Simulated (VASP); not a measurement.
# MnS (F-43m) in VASP: settings compared

The runs below take MnS through single point, relaxation of cell and atoms, with B3LYP, PBE-based screened hybrid with 25 % exact exchange, PBEsol+D3(BJ), BLYP, PBE.

Everything below comes from runs of VASP 6.6.1. Logs are shortened: lines on timing, memory, paths and dates and some standing lists are left out, and cuts for length are marked.

## (1) The cell of the first run

The structure is cubic, space group F-43m (No. 216). The conventional cell has a = 4.947 Å, b = 4.947 Å, c = 4.947 Å, α = 90.00°, β = 90.00°, γ = 90.00°. Mn (site symmetry -43m) has 4 S at 2.14 Å within 2.8 Å. Within 2.8 Å of S (site symmetry -43m) lie 4 Mn at 2.14 Å.

## (2) Single point, B3LYP, collinear spin, ferromagnetic start

File POSCAR:

```
MnS
1.0
    0.0000000000      2.4734634191      2.4734634191
    2.4734634191      0.0000000000      2.4734634191
    2.4734634191      2.4734634191      0.0000000000
Mn S
1 1
Direct
    0.0000000000      0.0000000000      0.0000000000
    0.7500000000      0.7500000000      0.7500000000
```

File INCAR.step1:

```
SYSTEM = MnS
PREC = Accurate
ENCUT = 400
EDIFF = 1E-5
ISMEAR = -1
SIGMA = 0.05
LREAL = .False.
LASPH = .True.
NELM = 200
ALGO = Normal
ISIF = 2
LWAVE = .True.
LCHARG = .False.
ISPIN = 2
MAGMOM = 4 0
LORBIT = 11
LMAXMIX = 4
NBANDS = 20
GGA = PE
GGA_COMPAT = .False.
```

File INCAR.step2:

```
SYSTEM = MnS
PREC = Accurate
ENCUT = 400
EDIFF = 1E-6
ISMEAR = -1
SIGMA = 0.05
LREAL = .False.
LASPH = .True.
NELM = 200
ALGO = Normal
ISIF = 2
LWAVE = .False.
LCHARG = .False.
ISPIN = 2
MAGMOM = 4 0
LORBIT = 11
LMAXMIX = 4
GGA = B3
LHFCALC = .True.
AEXX = 0.2
AGGAX = 0.72
AGGAC = 0.81
ALDAC = 0.19
PRECFOCK = Normal
NBANDS = 20
ISTART = 1
GGA_COMPAT = .False.
```

File KPOINTS:

```
regular mesh
0
Gamma
  5 5 5
  0 0 0
```

Potentials or basis: VASP PAW PBE potentials, release 64 (Mn_pv, S).

Command:

```console
> cat potpaw_PBE.64/Mn_pv/POTCAR potpaw_PBE.64/S/POTCAR > POTCAR
> cp INCAR.step1 INCAR
> mpirun -np 1 vasp_std > vasp.out
> cp INCAR.step2 INCAR
> mpirun -np 1 vasp_std > vasp.out
```

OUTCAR:

```text
SYSTEM = MnS
   PREC = Accurate
   ENCUT = 400
   EDIFF = 1E-6
   ISMEAR = -1
   LREAL = .False.
   LASPH = .True.
   NELM = 200
   ISIF = 2
   ISPIN = 2
   LORBIT = 11
   GGA = B3
   LHFCALC = .True.
   AEXX = 0.2
   PRECFOCK = Normal
   ISTART = 1

 ion  position               nearest neighbor table
   1  0.000  0.000  0.000-   2 2.14   2 2.14   2 2.14   2 2.14
   2  0.750  0.750  0.750-   1 2.14   1 2.14   1 2.14   1 2.14

  LATTYP: Found a face centered cubic cell.
 ALAT       =     4.9469268382

  Lattice vectors:

 A1 = (   0.0000000000,   2.4734634191,   2.4734634191)
 A2 = (   2.4734634191,   0.0000000000,   2.4734634191)
 A3 = (   2.4734634191,   2.4734634191,   0.0000000000)

Analysis of symmetry for initial positions (statically):
=====================================================================
 Subroutine PRICEL returns:
 Original cell was already a primitive cell.

 Routine SETGRP: Setting up the symmetry group for a
 face centered cubic supercell.

 Subroutine GETGRP returns: Found 24 space group operations
 (whereof 24 operations were pure point group operations)
 out of a pool of 48 trial point group operations.

The static configuration has the point symmetry T_d .

Analysis of symmetry for dynamics (positions and initial velocities):
=====================================================================
 Subroutine PRICEL returns:
 Original cell was already a primitive cell.

 Routine SETGRP: Setting up the symmetry group for a
 face centered cubic supercell.

 Subroutine GETGRP returns: Found 24 space group operations
 (whereof 24 operations were pure point group operations)
 out of a pool of 48 trial point group operations.

The dynamic configuration has the point symmetry T_d .

Analysis of structural, dynamic, and magnetic symmetry:
=====================================================================
 Subroutine PRICEL returns:
 Original cell was already a primitive cell.

 Routine SETGRP: Setting up the symmetry group for a
 face centered cubic supercell.

 Subroutine GETGRP returns: Found 24 space group operations
 (whereof 24 operations were pure point group operations)
 out of a pool of 48 trial point group operations.

The overall configuration has the point symmetry T_d .

 Subroutine INISYM returns: Found 24 space group operations
 (whereof 24 operations are pure point group operations),
 and found     1 'primitive' translations

----------------------------------------------------------------------------------------

                                     Primitive cell

  volume of cell :      30.2654

  direct lattice vectors                    reciprocal lattice vectors
     0.000000000  2.473463419  2.473463419    -0.202145702  0.202145702  0.202145702
     2.473463419  0.000000000  2.473463419     0.202145702 -0.202145702  0.202145702
     2.473463419  2.473463419  0.000000000     0.202145702  0.202145702 -0.202145702

  length of vectors
     3.498005513  3.498005513  3.498005513     0.350126627  0.350126627  0.350126627

  position of ions in fractional coordinates (direct lattice)
     0.000000000  0.000000000  0.000000000
     0.750000000  0.750000000  0.750000000

  ion indices of the primitive-cell ions
   primitive index   ion index
                 1           1
                 2           2

----------------------------------------------------------------------------------------

 KPOINTS: regular mesh

Automatic generation of k-mesh.
 Grid dimensions read from file:
 generate k-points for:    5    5    5

 Generating k-lattice:

  Cartesian coordinates                     Fractional coordinates (reciprocal lattice)
    -0.040429140  0.040429140  0.040429140     0.200000000  0.000000000  0.000000000
     0.040429140 -0.040429140  0.040429140     0.000000000  0.200000000  0.000000000
     0.040429140  0.040429140 -0.040429140     0.000000000  0.000000000  0.200000000

  Length of vectors
     0.070025325  0.070025325  0.070025325

  Shift w.r.t. Gamma in fractional coordinates (k-lattice)
     0.000000000  0.000000000  0.000000000

 Subroutine IBZKPT returns following result:
 ===========================================

 Found     10 irreducible k-points:

 Following reciprocal coordinates:
            Coordinates               Weight
  0.000000  0.000000  0.000000      1.000000
  0.200000  0.000000  0.000000      8.000000
  0.400000  0.000000  0.000000      8.000000
  0.200000  0.200000  0.000000      6.000000
  0.400000  0.200000  0.000000     24.000000
 -0.400000  0.200000  0.000000     24.000000
 -0.200000  0.200000  0.000000     12.000000
  0.400000  0.400000  0.000000      6.000000
 -0.400000  0.400000  0.000000     12.000000
 -0.400000  0.400000  0.200000     24.000000
   k-points           NKPTS =     10   k-points in BZ     NKDIM =    125   number of bands    NBANDS=     20
   number of dos      NEDOS =    301   number of ions     NIONS =      2
   total plane-waves  NPLWV =  13824
   dimension x,y,z NGX =    24 NGY =   24 NGZ =   24
   dimension x,y,z NGXF=    48 NGYF=   48 NGZF=   48
   ions per type =               1   1
   NGX,Y,Z   is equivalent  to a cutoff of  11.41, 11.41, 11.41 a.u.
   NGXF,Y,Z  is equivalent  to a cutoff of  22.81, 22.81, 22.81 a.u.
 SYSTEM =  MnS
   PREC   = accura    normal or accurate (medium, high low for compatibility)
   ISTART =      1    job   : 0-new  1-cont  2-samecut
   ICHARG =      0    charge: 1-file 2-atom 10-const
   ISPIN  =      2    spin polarized calculation?
   LNONCOLLINEAR =      F non collinear calculations
   LSORBIT =      F    spin-orbit coupling
   LASPH  =      T    aspherical Exc in radial PAW
   ENCUT  =  400.0 eV  29.40 Ry    5.42 a.u.   5.70  5.70  5.70*2*pi/ulx,y,z
   NELM   =    200;   NELMIN=  2; NELMDL=  0     # of ELM steps
   EDIFF  = 0.1E-05   stopping-criterion for ELM
   LREAL  =      F    real-space projection
   EDIFFG = 0.1E-04   stopping-criterion for IOM
   NSW    =      0    number of steps for IOM
   IBRION =     -1    ionic relax: 0-MD 1-quasi-New 2-CG
   NFREE  =      0    steps in history (QN), initial steepest desc. (CG)
   ISIF   =      2    stress and relaxation
   ISYM   =      3    0-nonsym 1-usesym 2-fastsym
   POTIM  = 0.5000    time-step for ionic-motion
   TEBEG  =    0.0;   TEEND  =   0.0 temperature during run
   PSTRESS=    0.0 pullay stress
   NELECT =      19.0000    total number of electrons
   NUPDOWN=      -1.0000    fix difference up-down
   EMIN   =  10.00;   EMAX   =-10.00  energy-range for DOS
   EFERMI =   0.00;   METHOD = LEGACY
   ISMEAR =    -1;   SIGMA  =   0.05  broadening in eV -4-tet -1-fermi 0-gaus
   EFERMI_NEDOS =   21; number of points for ismear=-14 and -15
   IALGO  =     38    algorithm
   IMIX   =      1    mixing-type and parameters
     AMIX     =   0.40;   BMIX     =  1.00
     AMIX_MAG =   1.60;   BMIX_MAG =  1.00
  volume/ion in A,a.u.               =      15.13       102.12
  Fermi-wavevector in a.u.,A,eV,Ry     =   1.401771  2.648964 26.734947  1.964963
  Thomas-Fermi vector in A             =   2.524600
   LORBIT       =     11    0 simple, 1 ext, 2 COOP (PROOUT), +10 PAW based schemes
   GGA     = B3    functional components
   LHFCALC =     T    Hartree Fock is set to
   PRECFOCK=normal    Normal, Fast or Accurate (Low or Medium for compatibility)
   ENCUT4O =  -1.0   cutoff for four orbital integrals eV
   NKREDX  =     1    reduce k-point grid by
   NKREDY  =     1    reduce k-point grid by
   NKREDZ  =     1    reduce k-point grid by
   AEXX    =    0.2000 exact exchange contribution
   HFSCREEN=    0.0000 screening length (either q_TF or 0.3 A-1)
   HFSCREENC=   0.0000 screening length for correlation (either q_TF or 0.3 A-1)
   ENCUTFOCK=  -1.0 apply spherical cutoff to Coloumb kernel
   IVDW    =     0    specifies the selected vdW correction
   LEPSILON=     F    determine dielectric tensor
   LRPA    =     F    only Hartree local field effects (RPA)
 spin polarized calculation
  energy-cutoff  :      400.00
  volume of cell :       30.27
 maximum number of plane-waves:       564
  NGX = 18; NGY = 18; NGZ = 18

 number of electron      18.9999998 magnetization       0.0399964

 Free energy of the ion-electron system (eV)
  ---------------------------------------------------
  ext. energy  EPLUGINS =         0.00000000
  ---------------------------------------------------
  free energy    TOTEN  =       -16.67765624 eV

  energy without entropy =      -16.67656426  energy(sigma->0) =      -16.67711025

 E-fermi :   7.6330     XC(G=0):  -8.9133

 val. band max:        7.5526143979   @ k =   0.4000   0.4000   0.0000
 cond. band min:       8.0295102167   @ k =   0.4000   0.4000   0.0000
 fundamental gap:      0.4768958188
 Fermi energy:         7.6329769133

 spin component 1

 k-point     1 :       0.0000    0.0000    0.0000
  band No.  band energies     occupation
      1     -43.4038      1.00000
      2     -43.4037      1.00000
      3     -43.4037      1.00000
      4      -9.4881      1.00000
      5       2.0090      1.00000
      6       2.0091      1.00000
[... 12 lines left out ...]
     19      24.6256      0.00000
[... 190 lines left out ...]
      3     -43.4143      1.00000
      4      -7.7999      1.00000
      5       0.4719      1.00000
      6       1.5177      1.00000
[... 12 lines left out ...]
     19      26.3349      0.00000
     20      27.5529      0.00000
 Fermi energy:         7.6329769133

 spin component 2

 k-point     1 :       0.0000    0.0000    0.0000
  band No.  band energies     occupation
      1     -43.3642      1.00000
      2     -43.3641      1.00000
      3     -43.3641      1.00000
      4      -9.4807      1.00000
      5       2.0246      1.00000
      6       2.0247      1.00000
[... 12 lines left out ...]
     19      24.6303      0.00000
[... 191 lines left out ...]
      4      -7.7944      1.00000
      5       0.4840      1.00000
      6       1.5321      1.00000
[... 12 lines left out ...]
     19      26.3452      0.00000
     20      27.5626      0.00000

------------------------ aborting loop because EDIFF is reached ----------------------------------------

  FORCE on cell =-STRESS in cart. coord.  units (eV):
  Direction    XX          YY          ZZ          XY          YZ          ZX
  --------------------------------------------------------------------------------------
  -------------------------------------------------------------------------------------
  Total        1.6820081      1.6820081      1.6820081      0.0000000      0.0000000      0.0000000
  in kB       89.0414442     89.0414442     89.0414442      0.0000000      0.0000000      0.0000000
  external PRESSURE =      89.0414442 kB  Pullay stress =       0.0000000 kB

 VOLUME and BASIS-vectors are now :
 -----------------------------------------------------------------------------
  energy-cutoff  :      400.00
  volume of cell :       30.27
      direct lattice vectors                 reciprocal lattice vectors
     0.000000000  2.473463419  2.473463419    -0.202145702  0.202145702  0.202145702
     2.473463419  0.000000000  2.473463419     0.202145702 -0.202145702  0.202145702
     2.473463419  2.473463419  0.000000000     0.202145702  0.202145702 -0.202145702

 POSITION                                       TOTAL-FORCE (eV/Angst)
 -----------------------------------------------------------------------------------
      0.00000      0.00000      0.00000         0.000000      0.000000      0.000000
      3.71020      3.71020      3.71020        -0.000000     -0.000000     -0.000000
 -----------------------------------------------------------------------------------
    total drift:                               -0.000013      0.000001     -0.000012

  FREE ENERGIE OF THE ION-ELECTRON SYSTEM (eV)
  ---------------------------------------------------
  free  energy   TOTEN  =       -16.6776562398 eV

  energy  without entropy=      -16.6765642632  energy(sigma->0) =      -16.67711025

 total charge

# of ion       s       p       d       tot
------------------------------------------
    1        0.364   6.331   5.373  12.067
    2        1.326   2.496   0.000   3.822
--------------------------------------------------
tot          1.689   8.827   5.373  15.889

 magnetization (x)

# of ion       s       p       d       tot
------------------------------------------
    1        0.003   0.002   0.027   0.032
    2        0.000   0.001   0.000   0.001
--------------------------------------------------
tot          0.003   0.003   0.027   0.033
```

It took 30 min on 1 thread of Intel Xeon 8259CL, shared host; peak memory 0.16 GiB.

What came out:

```
Free energy                                           : -16.6777 eV
Pressure                                              : 8.9 GPa
Net moment                                            : 0.04 μB per cell
Site moments                                          : Mn +0.03; S +0.00 μB
Valence electrons inside the program's atomic spheres : Mn 12.07; S 3.82
```

Caveat: the k points lie up to 0.44 Å⁻¹ apart; the moments typed at the start vanished in this run; the PAW data sets were made with another functional, which shifts forces and pressure a little.

## (3) Single point, PBE-based screened hybrid with 25 % exact exchange, collinear spin, ferromagnetic start

POSCAR is that of step 2.

File INCAR.step1:

```
SYSTEM = MnS
  PREC = Accurate
  ENCUT = 400
  EDIFF = 1E-5
  ISMEAR = -1
  SIGMA = 0.05
  LREAL = .False.
  LASPH = .True.
  NELM = 200
  ALGO = Normal
  ISIF = 2
  LWAVE = .True.
  ISPIN = 2
  MAGMOM = 4 0
  LORBIT = 11
  LMAXMIX = 4
  NBANDS = 20
  GGA = PE
  GGA_COMPAT = .False.
```

File INCAR.step2:

```
SYSTEM = MnS
  PREC = Accurate
  ENCUT = 400
  EDIFF = 1E-6
  ISMEAR = -1
  SIGMA = 0.05
  LREAL = .False.
  LASPH = .True.
  NELM = 200
  ALGO = Normal
  ISIF = 2
  LWAVE = .False.
  LCHARG = .True.
  ISPIN = 2
  MAGMOM = 4 0
  LORBIT = 11
  LMAXMIX = 4
  GGA = PE
  LHFCALC = .True.
  AEXX = 0.25
  HFSCREEN = 0.3
  PRECFOCK = Normal
  LELF = .True.
  LVHAR = .True.
  NBANDS = 20
  ISTART = 1
  GGA_COMPAT = .False.
```

File KPOINTS:

```
Automatic mesh
0
Gamma
  5 5 5
  0 0 0
```

Potentials or basis: VASP PAW PBE potentials, release 64 (Mn_pv, S).

Command:

```console
> cat potpaw_PBE.64/Mn_pv/POTCAR potpaw_PBE.64/S/POTCAR > POTCAR
> cp INCAR.step1 INCAR
> mpirun -np 1 vasp_std > vasp.out
> cp INCAR.step2 INCAR
> mpirun -np 1 vasp_std > vasp.out
```

It took 21 min on 1 thread of Intel Xeon 8259CL, shared host; peak memory 0.26 GiB.

Results (log left out):

```yaml
Free_energy: -16.7610 eV
Pressure: 3.1 GPa
Net_moment: 0.00 μB per cell
Valence_electrons_inside_the_program's_atomic_spheres: Mn 12.04; S 3.79
```

Levels at points of the mesh, in eV from the Fermi level:
Spin up:
```
           k point  band 6  band 7  band 8  band 9  band 10  band 11  band 12  band 13
(0.00, 0.00, 0.00)   -5.35   -5.35   -2.22   -2.22     4.15     4.66     4.66     4.66
```
Spin down:
```tsv
k point	band 5	band 6	band 7	band 8	band 9	band 10	band 11	band 12	band 13	band 14
(0.00, 0.00, 0.00)	-5.35	-5.35	-5.35	-2.22	-2.22	4.15	4.66	4.66	4.66	8.53
```

Caveat: the k points lie up to 0.44 Å⁻¹ apart; the moments typed at the start vanished in this run; the PAW data sets were made with another functional, which shifts forces and pressure a little.

(Continued in part 2 of 2.)
